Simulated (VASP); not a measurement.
Re, 2 atoms in the cell. The structure is hexagonal, space group P6_3/mmc (No. 194). Conventional cell: a = 2.682 Å, b = 2.682 Å, c = 4.664 Å, α = 90.00°, β = 90.00°, γ = 120.00°. Re (site symmetry -6m2) has 12 Re at 2.68 to 2.80 Å within 3.5 Å. 

| Property | Result |
| --- | --- |
| Program | VASP 6.6.1 |
| Task | single point |
| Functional | PBE |
| Potentials or basis | VASP PAW PBE potentials, release 64 (Re) |
| Cutoff | 520 eV |
| k mesh | 18 × 18 × 10 |
| Occupations | gaussian, width 0.15 eV |
| Spin | no spin polarisation |
| Dipole correction | no |
| Further INCAR settings | ALGO = Fast; EDIFF = 1e-06; NBANDS = 14 |

Potentials or basis: VASP PAW PBE potentials, release 64 (Re).

Command:

```bash
$ cat potpaw_PBE.64/Re/POTCAR > POTCAR
$ mpirun -np 1 vasp_std > vasp.out
```

Hardware: 1 thread of Intel(R) Xeon(R) 6975P-C (Granite Rapids), with other jobs on the host.

Problem. Estimate the wall time of this run.

Solution. Run time: 35 s on 1 thread of Intel(R) Xeon(R) 6975P-C (Granite Rapids), on a shared host, peak memory 0.2 GiB. Counts: scf iterations 13, k points 222.
